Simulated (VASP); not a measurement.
Input of a VASP 6.6.1 run:

Contents of INCAR:

```
SYSTEM = Si5H3O
PREC = Accurate ; ENCUT = 520
EDIFF = 1E-6 ; ISMEAR = 0
SIGMA = 0.03 ; LREAL = Auto
LASPH = .TRUE. ; NELM = 120
ALGO = Normal ; ISIF = 2
LWAVE = .FALSE. ; LCHARG = .FALSE.
GGA = RE ; IVDW = 12
NBANDS = 158 ; GGA_COMPAT = .FALSE.
NELMDL = -8
```

KPOINTS

```
Automatic mesh
0
G
  1 1 1
  0 0 0
```

Contents of POSCAR:

```
Si5H3O
1.0
    7.6805938572      7.6805938572      0.0000000000
   -7.6805938572      7.6805938572      0.0000000000
    0.0000000000      0.0000000000     24.0699000000
Si H O
40 24 8
Direct
    0.7043143900      0.2952736800      0.3603371500
    0.7949723000      0.7041088600      0.3602770600
    0.0449647700      0.9541014400      0.3602712200
    0.2948963400      0.2039214000      0.3602890100
    0.9535500900      0.5446692000      0.3602676200
    0.2042808800      0.7953990600      0.3603766000
    0.4537145100      0.0447174100      0.3602383900
    0.5450616700      0.4540446600      0.3603271300
    0.8699639000      0.3793740100      0.3099352900
    0.8793709300      0.8701284800      0.3102051200
    0.1292402600      0.1201766500      0.3101566700
    0.3793290600      0.3701375400      0.3103178600
    0.1203094400      0.6291894500      0.3106030600
    0.3699819700      0.8793907100      0.3099583700
    0.6202958900      0.1292163200      0.3104893000
    0.6292452300      0.6202043000      0.3102171300
    0.0002161300      0.2502327200      0.2574242200
   -0.0001632400      0.7493762400      0.2500648900
    0.2494586000     -0.0002476300      0.2497831500
    0.4997237800      0.2494889000      0.2500672400
    0.2501909200      0.5002316400      0.2576116200
    0.5001979400      0.7502022200      0.2574483600
    0.7501907000      0.0002278900      0.2575437600
    0.7494189500      0.4997910700      0.2497970800
    0.8751411900      0.1251478800      0.1994715300
    0.8747475500      0.6247344500      0.1952404600
    0.1245820200      0.8745511100      0.1952322600
    0.3747471900      0.1247495400      0.1952353600
    0.1252252400      0.3752398200      0.1994891200
    0.3751289000      0.6251353100      0.1994944600
    0.6251889100      0.8752055500      0.1994790900
    0.6245592500      0.3745851000      0.1952376700
    0.7500000000      0.2500000000      0.1416250200
    0.7500000000      0.7500000000      0.1416250200
    0.0000000000      0.0000000000      0.1416250200
    0.2500000000      0.2500000000      0.1416250200
    0.0000000000      0.5000000000      0.1416250200
    0.2500000000      0.7500000000      0.1416250200
    0.5000000000      0.0000000000      0.1416250200
    0.5000000000      0.5000000000      0.1416250200
    0.8266281900      0.3266281900      0.1038641600
    0.6733718100      0.1733718100      0.1038641600
    0.8266281900      0.8266281900      0.1038641600
    0.6733718100      0.6733718100      0.1038641600
    0.0766281900      0.0766281900      0.1038641600
    0.9233718100      0.9233718100      0.1038641600
    0.3266281900      0.3266281900      0.1038641600
    0.1733718100      0.1733718100      0.1038641600
    0.0766281900      0.5766281900      0.1038641600
    0.9233718100      0.4233718100      0.1038641600
    0.3266281900      0.8266281900      0.1038641600
    0.1733718100      0.6733718100      0.1038641600
    0.5766281900      0.0766281900      0.1038641600
    0.4233718100      0.9233718100      0.1038641600
    0.5766281900      0.5766281900      0.1038641600
    0.4233718100      0.4233718100      0.1038641600
    0.7996212700      0.3006029400      0.4440561900
    0.7986308800      0.7984724200      0.4443644500
    0.0492095700      0.0466873400      0.4447371800
    0.2983810000      0.2968937200      0.4447593400
    0.0423552700      0.5481427300      0.4457248600
    0.2996218100      0.8010321700      0.4440919500
    0.5439633300      0.0480711900      0.4453666000
    0.5495429100      0.5465688800      0.4448295200
    0.7384020500      0.2501181900      0.4254584600
    0.7489657200      0.7371008300      0.4254385000
   -0.0016961500      0.9871171800      0.4253127700
    0.2485199400      0.2362653600      0.4254522600
    0.9847422700      0.4968087700      0.4253540100
    0.2382861700      0.7505772500      0.4255552500
    0.4855185300     -0.0029000100      0.4253058100
    0.4986890400      0.4869509400      0.4254179700
```

Potentials or basis: VASP PAW PBE potentials, release 64 (Si, H, O).

Launch:

```sh
$ cat potpaw_PBE.64/Si/POTCAR potpaw_PBE.64/H/POTCAR potpaw_PBE.64/O/POTCAR > POTCAR
$ mpirun -np 1 vasp_gam > vasp.out
```

**Question.** Predict the largest force.

**Answer.** 0.315 eV/Å.

**Question.** What does it give for the dispersion energy per atom?

**Answer.** -0.294 eV.

Forces in eV/Å, atoms in the order of the input:
```
Si  -0.056 -0.008 -0.193
Si   0.056 -0.006 -0.183
Si   0.057 -0.008 -0.190
Si   0.059 -0.002 -0.184
Si  -0.056 -0.001 -0.182
Si  -0.057 -0.008 -0.190
Si  -0.052 -0.002 -0.181
Si   0.057 -0.006 -0.187
Si  -0.010 -0.003 -0.047
Si   0.011 -0.002 -0.051
Si   0.009 -0.002 -0.047
Si   0.012 -0.003 -0.052
Si  -0.012 -0.003 -0.053
Si  -0.010 -0.003 -0.045
Si  -0.012 -0.002 -0.052
Si   0.010 -0.002 -0.047
Si   0.000 -0.002  0.000
Si   0.001  0.000 -0.012
Si   0.000  0.000 -0.011
Si   0.001  0.000 -0.013
Si   0.000  0.000 -0.002
Si   0.000 -0.001  0.000
Si   0.000 -0.001  0.000
Si   0.000  0.000 -0.010
Si   0.000 -0.001  0.019
Si   0.000  0.003  0.050
Si  -0.001  0.000  0.050
Si   0.000  0.003  0.050
Si   0.000  0.001  0.019
Si   0.000 -0.002  0.018
Si   0.000 -0.001  0.019
Si   0.001  0.000  0.050
Si   0.208 -0.004 -0.056
Si  -0.209  0.010 -0.055
Si  -0.208 -0.014 -0.056
Si  -0.211  0.011 -0.056
Si   0.210  0.001 -0.056
Si   0.212 -0.004 -0.057
Si   0.209  0.001 -0.057
Si  -0.212 -0.014 -0.056
H    0.064 -0.300  0.055
H    0.075  0.301  0.053
H   -0.066 -0.301  0.053
H   -0.072  0.300  0.055
H   -0.062 -0.300  0.057
H   -0.076  0.301  0.052
H   -0.066 -0.301  0.053
H   -0.074  0.300  0.055
H    0.064 -0.301  0.054
H    0.075  0.300  0.054
H    0.065 -0.300  0.055
H    0.075  0.301  0.053
H    0.065 -0.301  0.054
H    0.074  0.300  0.054
H   -0.063 -0.300  0.057
H   -0.076  0.301  0.052
H    0.011  0.060  0.045
H   -0.010  0.061  0.044
H   -0.010  0.058  0.047
H   -0.009  0.058  0.039
H    0.007  0.053  0.041
H    0.011  0.059  0.044
H    0.008  0.060  0.045
H   -0.010  0.062  0.047
O    0.043 -0.053  0.116
O   -0.043 -0.049  0.107
O   -0.045 -0.048  0.114
O   -0.049 -0.048  0.115
O    0.049 -0.040  0.110
O    0.046 -0.054  0.112
O    0.043 -0.050  0.104
O   -0.047 -0.052  0.113
```

Caveat: the k points lie up to 0.58 Å⁻¹ apart; the PAW data sets were made with another functional, which shifts forces and pressure a little.

The revPBE+D3(BJ) single point behind this (72 atoms in its input) took 40 min (wall time) on one MPI rank of Intel Xeon 8259CL. The host was shared with other jobs, which can slow a run.
